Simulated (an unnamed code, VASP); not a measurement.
## Two plane-wave programs on W

File INCAR:

```
SYSTEM = W
  AGGAC = 1.0
  AGGAX = 1.0
  ALDAC = 0.0
  ALDAX = 1.0
  ALGO = Normal
  EDIFF = 1E-6
  ENCUT = 520
  GGA = B5
  ISIF = 2
  ISMEAR = -1
  LASPH = .TRUE.
  LCHARG = .FALSE.
  LREAL = .FALSE.
  LWAVE = .FALSE.
  NBANDS = 21
  NELM = 60
  PREC = Accurate
  SIGMA = 0.1
```

The input KPOINTS:

```
k-points
0
G
  15 15 8
  0 0 0
```

Contents of POSCAR:

```
W
1.0
   -1.9924734014      1.9926930816      1.3966066356
    1.9926930816     -1.9924734014      1.3966066356
    3.3120731755      3.3120731755     -1.3962042909
W
2
Direct
    0.0000390004      0.9999609996      1.0000000000
    0.7499609996      0.2500390004      0.5000000000
```

Input for the unnamed code:

```yaml
crystal:
  lattice:
    - [-1.9924734014, 1.9926930816, 1.3966066356]
    - [1.9926930816, -1.9924734014, 1.3966066356]
    - [3.3120731755, 3.3120731755, -1.3962042909]
  atoms:
    - { symbol: W, position: [3.90004e-05, 0.9999609996, 1.0] }
    - { symbol: W, position: [0.7499609996, 0.2500390004, 0.5] }
hamiltonian:
  xc: blyp
  pseudopotentials:
    kind: paw
    paw:
      W: "pseudopotentials/W.paw"
basis:
  ecutwfc: 420
  fft_grid_basis: typed
kpoints:
  mp_grid: { grid: [15, 15, 8], shift: [0, 0, 0] }
magnetization:
  spin_polarized: false
scf:
  occupations: { method: fermi_dirac, width: 0.1 }
  lower_state_search: "off"
output:
  stress: true
```

Alike in both runs: task single point; functional BLYP; k mesh 15 × 15 × 8; occupations fermi-dirac, width 0.1 eV; no spin polarisation.

|  | VASP | unnamed code |
| --- | --- | --- |
| version | VASP 6.6.1 | unnamed code |
| potentials or method | VASP PAW PBE potentials, release 64 (W_sv) | plane waves (420 eV) with PAW, scalar-relativistic |
| plane-wave cutoff (eV) | 520 | 420 |
| valence electrons in the cell | 28 | 28 |

```tsv
	VASP	unnamed code	unnamed code less VASP
pressure (GPa)	-15.9	-16.9	-1.04
traceless stress, the component that is largest in VASP (GPa)	-1.22	-1.31	-0.090
```

VASP's potentials were made for PBE, not for BLYP. The functional is the same, so the differences come from potentials, cutoffs and numerics.

Neither program's run includes spin-orbit coupling.

Cost of the runs:

|  | unnamed code | VASP |
| --- | --- | --- |
| wall time | 5.8 s | not given |
| run on | 2 threads | 1 core |
| processor | Intel Xeon 6975P-C (Granite Rapids) | AMD EPYC 7R13 (Zen 3) |
| launch command | `dft run input.yaml --threads 2 --pin off --max-ram 5120MiB --backend cpu --events-out ev --progress --plain --runs-dir out` | `mpirun -np 1 vasp_std > vasp.out` |

Each run was timed once on a shared host, so it is rough. A run may also have computed things that aren't shown. The unnamed code was a development build.
